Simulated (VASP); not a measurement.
# SrAl15O24 (a cell with a defect) in VASP: notebook, part 2 of 2

VASP 6.6.1. The steps go on from the part before.

### 3 Single point, PBE

INCAR

```
PREC = Accurate
ENCUT = 520
EDIFF = 1E-6
ISMEAR = -1
SIGMA = 0.01
LREAL = Auto
LASPH = T
NELM = 120
ALGO = Normal
ISIF = 2
LWAVE = F
LCHARG = T
GGA = PE
LELF = T
LVHAR = T
NBANDS = 126
GGA_COMPAT = F
```

KPOINTS

```
Automatic mesh
0
Gamma
  1 1 1
  0.25 0.25 0.25
```

POSCAR

```
SrAl15O24
1.0
    2.4039417600      1.3879164200      4.3742070900
   -4.8078835200      2.7758328500      8.7484141900
    0.0000000000     -5.5516656900      8.7484141900
Al Sr O
15 1 24
Direct
    0.6799275447      0.3221293108      0.3255975389
    0.1478371432      0.0777421657      0.0726397732
    0.3514803402      0.1777460030      0.1743514435
    0.6376441019      0.3193199939      0.8336351448
    0.8366453960      0.4290598222      0.9311437613
    0.1604459487      0.0627317511      0.5763860661
    0.3658516213      0.1720979031      0.6785644530
    0.6339212432      0.8368980699      0.3185760744
    0.8609424804      0.9259629935      0.4205534191
    0.1416774792      0.5781499721      0.0681740105
    0.3462448622      0.6818396137      0.1724039448
    0.6485939288      0.8228096892      0.8251408196
    0.8501245883      0.9282886434      0.9250433781
    0.1342372412      0.5725732903      0.5770523015
    0.3404792809      0.6730085102      0.6814036997
    0.9058504103      0.4414645916      0.4410029547
    0.4488450633      0.0249515725      0.3726250086
    0.9567741880      0.1225398263      0.2766834089
    0.0622457852      0.3780779535      0.2065988609
    0.7471987174      0.2232458593      0.0278343965
    0.3536760739      0.2260079154      0.4776247279
    0.5414209121      0.4723079165      0.1306289618
    0.4447299520      0.0285459015      0.8745406914
    0.9475339886      0.1244480119      0.7763889490
    0.0408613857      0.3741485362      0.7155009492
    0.7705617567      0.2051395917      0.5338648533
    0.2376701458      0.2781365029      0.9727532196
    0.4685139282      0.4715566638      0.6672626409
    0.3968371985      0.5253736185      0.3790003450
    0.9345066778      0.6746852632      0.2306074397
    0.0615407291      0.8806487242      0.2194707570
    0.7429190125      0.7244765141      0.0241416220
    0.2520518399      0.7726010577      0.4701344501
    0.5547908740      0.9815640691      0.1178388262
    0.4399651357      0.5287829537      0.8778161339
    0.9149099214      0.6287384935      0.7809878327
    0.0533848672      0.8708805333      0.7224575030
    0.7450684466      0.7132249473      0.5235082722
    0.2540369363      0.7855036480      0.9579786633
    0.5663010030      0.9500008078      0.6287773900
```

Potentials or basis: VASP PAW PBE potentials, release 64 (Al, Sr_sv, O).

Started as:

```
cat potpaw_PBE.64/Al/POTCAR potpaw_PBE.64/Sr_sv/POTCAR potpaw_PBE.64/O/POTCAR > POTCAR
mpirun -np 1 vasp_std > vasp.out
```

OUTCAR:

```text
PREC = Accurate
   ENCUT = 520
   EDIFF = 1E-6
   ISMEAR = -1
   LREAL = Auto
   LASPH = T
   NELM = 120
   ISIF = 2
   GGA = PE

 ion  position               nearest neighbor table
   1  0.680  0.322  0.326-  21 1.85  19 1.87  18 1.89  29 1.94  22 1.95  26 1.97   3 2.71   7 2.84
                            11 2.91  16 3.04  16 3.10   5 3.27   9 3.28
   2  0.148  0.078  0.073-  31 1.85  20 1.88  23 1.88  27 1.92  34 1.96  18 1.97   3 2.66   9 2.79
                            13 2.81   5 2.82   7 3.22  11 3.25   3 3.26
   3  0.351  0.178  0.174-  19 1.83  20 1.86  17 1.88  34 1.95  18 1.95  27 2.01   2 2.66   1 2.71
                             4 2.73   8 2.73   2 3.26  10 3.26   6 3.28  16 3.82
   4  0.638  0.319  0.834-  28 1.81  27 1.86  24 1.90  20 1.93  25 1.96  35 2.01   5 2.68   3 2.73
                            15 2.84   7 2.91  16 3.13  13 3.20   5 3.27
   5  0.837  0.429  0.931-  36 1.85  22 1.87  27 1.87  35 1.95  20 1.98  25 2.12   4 2.68  10 2.78
                             2 2.82  14 2.83  12 3.22   1 3.27   4 3.27
   6  0.160  0.063  0.576-  26 1.82  37 1.85  17 1.88  21 1.92  40 1.96  24 2.01   7 2.75  13 2.79
                             9 2.80  16 3.01  15 3.20   7 3.23   3 3.28
   7  0.366  0.172  0.679-  23 1.82  26 1.85  21 1.85  25 1.88  24 2.03  40 2.16   6 2.75  12 2.79
                             1 2.84   4 2.91   2 3.22   6 3.23  14 3.25  16 3.29  16 3.86
   8  0.634  0.837  0.319-  30 1.80  34 1.86  17 1.88  33 1.90  38 1.98  31 2.05   9 2.67   3 2.73
                            11 2.85  15 2.91  16 3.15   9 3.18  13 3.22
   9  0.861  0.926  0.421-  18 1.86  40 1.86  33 1.87  31 1.93  17 2.00  38 2.11   8 2.67   2 2.79
                             6 2.80  14 2.83   8 3.18   1 3.28  12 3.30
  10  0.142  0.578  0.068-  35 1.82  19 1.85  32 1.87  30 1.90  22 2.01  39 2.03  11 2.71   5 2.78
                            13 2.80  16 2.96  15 3.17  11 3.24   3 3.26
  11  0.346  0.682  0.172-  32 1.86  29 1.87  31 1.88  30 1.89  22 2.00  39 2.06  10 2.71  12 2.78
                             8 2.85   1 2.91  16 3.24  10 3.24   2 3.25  14 3.29  16 3.93
  12  0.649  0.823  0.825-  39 1.82  36 1.82  40 1.83  32 1.93  37 1.96  23 2.00  13 2.68  15 2.77
                            11 2.78   7 2.79   5 3.22  13 3.26   9 3.30
  13  0.850  0.928  0.925-  39 1.84  34 1.86  24 1.86  23 1.98  32 2.01  37 2.01  12 2.68   6 2.79
                            10 2.80   2 2.81   4 3.20   8 3.22  12 3.26
  14  0.134  0.573  0.577-  25 1.87  38 1.87  29 1.87  28 1.91  33 1.99  36 2.00  15 2.69   9 2.83
                             5 2.83  16 3.06  15 3.24   7 3.25  11 3.29  16 3.34
  15  0.340  0.673  0.681-  37 1.84  28 1.87  35 1.87  38 1.89  33 2.02  36 2.04  14 2.69  12 2.77
                             4 2.84   8 2.91  10 3.17   6 3.20  14 3.24  16 3.32
  16  0.906  0.441  0.441-  21 2.16  30 2.16  28 2.17  26 2.43  19 2.44  29 2.61  29 2.77  25 2.92
                            38 2.93  10 2.96   6 3.01   1 3.04  22 3.04  14 3.06   1 3.10   4 3.13
  17  0.449  0.025  0.373-   6 1.88   8 1.88   3 1.88   9 2.00
  18  0.957  0.123  0.277-   9 1.86   1 1.89   3 1.95   2 1.97
  19  0.062  0.378  0.207-   3 1.83  10 1.85   1 1.87  16 2.44
  20  0.747  0.223  0.028-   3 1.86   2 1.88   4 1.93   5 1.98
  21  0.354  0.226  0.478-   1 1.85   7 1.85   6 1.92  16 2.16
  22  0.541  0.472  0.131-   5 1.87   1 1.95  11 2.00  10 2.01  16 3.04
  23  0.445  0.029  0.875-   7 1.82   2 1.88  13 1.98  12 2.00
  24  0.948  0.124  0.776-  13 1.86   4 1.90   6 2.01   7 2.03  16 3.16
  25  0.041  0.374  0.716-  14 1.87   7 1.88   4 1.96   5 2.12  16 2.92
  26  0.771  0.205  0.534-   6 1.82   7 1.85   1 1.97  16 2.43
  27  0.238  0.278  0.973-   4 1.86   5 1.87   2 1.92   3 2.01
  28  0.469  0.472  0.667-   4 1.81  15 1.87  14 1.91  16 2.17
  29  0.397  0.525  0.379-  11 1.87  14 1.87   1 1.94  16 2.61  16 2.77
  30  0.935  0.675  0.231-   8 1.80  11 1.89  10 1.90  16 2.16
  31  0.062  0.881  0.219-   2 1.85  11 1.88   9 1.93   8 2.05
  32  0.743  0.724  0.024-  11 1.86  10 1.87  12 1.93  13 2.01
  33  0.252  0.773  0.470-   9 1.87   8 1.90  14 1.99  15 2.02  16 3.18
  34  0.555  0.982  0.118-  13 1.86   8 1.86   3 1.95   2 1.96
  35  0.440  0.529  0.878-  10 1.82  15 1.87   5 1.95   4 2.01
  36  0.915  0.629  0.781-  12 1.82   5 1.85  14 2.00  15 2.04
  37  0.053  0.871  0.722-  15 1.84   6 1.85  12 1.96  13 2.01
  38  0.745  0.713  0.524-  14 1.87  15 1.89   8 1.98   9 2.11  16 2.93
  39  0.254  0.786  0.958-  12 1.82  13 1.84  10 2.03  11 2.06
[... 189 lines left out ...]
   LASPH  =      T    aspherical Exc in radial PAW
   ENCUT  =  520.0 eV  38.22 Ry    6.18 a.u.   9.63 19.27 19.27*2*pi/ulx,y,z
   NELM   =    120;   NELMIN=  2; NELMDL= -5     # of ELM steps
   EDIFF  = 0.1E-05   stopping-criterion for ELM
   LREAL  =      T    real-space projection
   EDIFFG = 0.1E-04   stopping-criterion for IOM
   NSW    =      0    number of steps for IOM
   IBRION =     -1    ionic relax: 0-MD 1-quasi-New 2-CG
   NFREE  =      0    steps in history (QN), initial steepest desc. (CG)
   ISIF   =      2    stress and relaxation
   ISYM   =      2    0-nonsym 1-usesym 2-fastsym
   POTIM  = 0.5000    time-step for ionic-motion
   TEBEG  =    0.0;   TEEND  =   0.0 temperature during run
   PSTRESS=    0.0 pullay stress
   NELECT =     199.0000    total number of electrons
   NUPDOWN=      -1.0000    fix difference up-down
   EMIN   =  10.00;   EMAX   =-10.00  energy-range for DOS
   EFERMI =   0.00;   METHOD = LEGACY
   ISMEAR =    -1;   SIGMA  =   0.01  broadening in eV -4-tet -1-fermi 0-gaus
   EFERMI_NEDOS =   21; number of points for ismear=-14 and -15
   IALGO  =     38    algorithm
   IMIX   =      4    mixing-type and parameters
     AMIX     =   0.40;   BMIX     =  1.00
     AMIX_MAG =   1.60;   BMIX_MAG =  1.00
  volume/ion in A,a.u.               =       8.76        59.09
  Fermi-wavevector in a.u.,A,eV,Ry     =   1.355897  2.562273 25.013707  1.838456
  Thomas-Fermi vector in A             =   2.482945
   LORBIT       =      0    0 simple, 1 ext, 2 COOP (PROOUT), +10 PAW based schemes
   GGA     = PE    functional components
   LHFCALC =     F    Hartree Fock is set to
   AEXX    =    0.0000 exact exchange contribution
   IVDW    =     0    specifies the selected vdW correction
   LEPSILON=     F    determine dielectric tensor
   LRPA    =     F    only Hartree local field effects (RPA)
 non-spin polarized calculation
  energy-cutoff  :      520.00
  volume of cell :      350.27
 maximum number of plane-waves:      9444
 NGX is ok and might be reduce to    40

 number of electron     199.0000003 magnetization

 Free energy of the ion-electron system (eV)
  ---------------------------------------------------
  ext. energy  EPLUGINS =         0.00000000
  ---------------------------------------------------
  free energy    TOTEN  =      -290.75866194 eV

  energy without entropy =     -290.74118912  energy(sigma->0) =     -290.74992553

 E-fermi :   6.1656     XC(G=0): -11.6406

 val. band max:        6.1638218002   @ k =   0.2500   0.2500   0.2500
 cond. band min:      12.6130713569   @ k =   0.2500   0.2500   0.2500
 fundamental gap:      6.4492495566
 Fermi energy:         6.1656411357

 k-point     1 :       0.2500    0.2500    0.2500
  band No.  band energies     occupation
      1     -24.8963      2.00000
      2     -13.1788      2.00000
      3     -12.5180      2.00000
      4     -12.3886      2.00000
      5     -12.2421      2.00000
      6     -12.1362      2.00000
[... 103 lines left out ...]
    110      15.4652      0.00000
    111      15.5545      0.00000
 [bands above 111 left out]

------------------------ aborting loop because EDIFF is reached ----------------------------------------

  FORCE on cell =-STRESS in cart. coord.  units (eV):
  Direction    XX          YY          ZZ          XY          YZ          ZX
  --------------------------------------------------------------------------------------
  -------------------------------------------------------------------------------------
  Total       27.8117398     27.9638157     16.0996299      0.1648911     -0.8492077     -0.3889125
  in kB      127.2157555    127.9113774     73.6425193      0.7542407     -3.8844242     -1.7789537
  external PRESSURE =     109.5898840 kB  Pullay stress =       0.0000000 kB

 VOLUME and BASIS-vectors are now :
 -----------------------------------------------------------------------------
  energy-cutoff  :      520.00
  volume of cell :      350.27
      direct lattice vectors                 reciprocal lattice vectors
     2.403941760  1.387916420  4.374207090     0.207991728  0.120084080  0.076204287
    -4.807883520  2.775832850  8.748414190    -0.103995864  0.060042040  0.038102144
     0.000000000 -5.551665690  8.748414190    -0.000000000 -0.120084080  0.038102144

 POSITION                                       TOTAL-FORCE (eV/Angst)
 -----------------------------------------------------------------------------------
      0.08575      0.03025      8.64073         0.010505      0.010542     -0.006490
     -0.01838      0.01771      1.96227        -0.002060      0.005170     -0.023063
     -0.00964      0.01328      4.61774        -0.007310      0.005662      0.017596
     -0.00239     -2.85669     12.87572         0.010921     -0.001689     -0.008912
     -0.05162     -2.81721     15.55928         0.018095      0.007163      0.001920
      0.08410     -2.80308      6.29309         0.000663     -0.001837      0.000231
[... 32 lines left out ...]
     -3.16592     -2.78537     16.36392         0.000136      0.000027      0.000571
     -3.20614     -0.06774     16.28892        -0.010316      0.004304      0.002828
 -----------------------------------------------------------------------------------
    total drift:                                0.004266      0.014658      0.007048

  FREE ENERGIE OF THE ION-ELECTRON SYSTEM (eV)
  ---------------------------------------------------
  free  energy   TOTEN  =      -290.7586619436 eV

  energy  without entropy=     -290.7411891204  energy(sigma->0) =     -290.74992553
```

It took 7.4 min on 1 thread of Intel Xeon 8481C, shared host; peak memory 0.55 GiB.

What came out:

- Free energy: -290.7587 eV
- Pressure: 11.0 GPa
- Largest force: 0.141 eV/Å
- Band gap on the k mesh: zero (an odd number of electrons rules out a gap without spin polarisation)

Forces in eV/Å, atoms in the order of the input:
```
Al   0.011  0.011 -0.006
Al  -0.002  0.005 -0.023
Al  -0.007  0.006  0.018
Al   0.011 -0.002 -0.009
Al   0.018  0.007  0.002
Al   0.001 -0.002  0.000
Al  -0.008 -0.029  0.026
Al   0.021  0.005 -0.024
Al   0.006  0.001  0.004
Al  -0.005 -0.009 -0.004
Al  -0.005  0.008  0.018
Al   0.001 -0.002 -0.007
Al  -0.007 -0.002  0.010
Al   0.008 -0.010  0.004
Al   0.005 -0.004  0.000
Sr  -0.015 -0.015 -0.009
O   -0.010 -0.004  0.006
O   -0.006 -0.007  0.002
O    0.005  0.024 -0.030
O    0.001 -0.007  0.004
O    0.140 -0.006  0.009
O    0.005  0.001  0.005
O    0.004 -0.005 -0.004
O    0.004  0.005  0.003
O    0.005 -0.005  0.004
O    0.014 -0.015 -0.037
O   -0.001 -0.003  0.002
O   -0.086 -0.082  0.008
O   -0.010  0.009 -0.003
O   -0.072  0.105  0.016
O    0.003  0.005  0.001
O    0.002 -0.001 -0.003
O    0.003  0.006  0.006
O   -0.002  0.002  0.000
O   -0.006 -0.001  0.000
O   -0.012  0.000  0.007
O   -0.001  0.004 -0.002
O   -0.004  0.003  0.005
O    0.000  0.000  0.001
O   -0.010  0.004  0.003
```

Levels at points of the mesh, in eV from the Fermi level:
| k point | band 97 | band 98 | band 99 | band 100 | band 101 | band 102 | band 103 | band 104 |
| --- | --- | --- | --- | --- | --- | --- | --- | --- |
| (0.25, 0.25, 0.25) | -0.49 | -0.39 | -0.03 | 0.00 | 6.45 | 8.18 | 8.35 | 8.55 |

Caveat: the k points lie up to 1.22 Å⁻¹ apart, too coarse for converged energies and pressures of a metal; an odd number of electrons without spin polarisation forces a metal; a magnetic or distorted state may lie lower.

The gap in the log of VASP goes by the Fermi energy; the results here count the filled bands.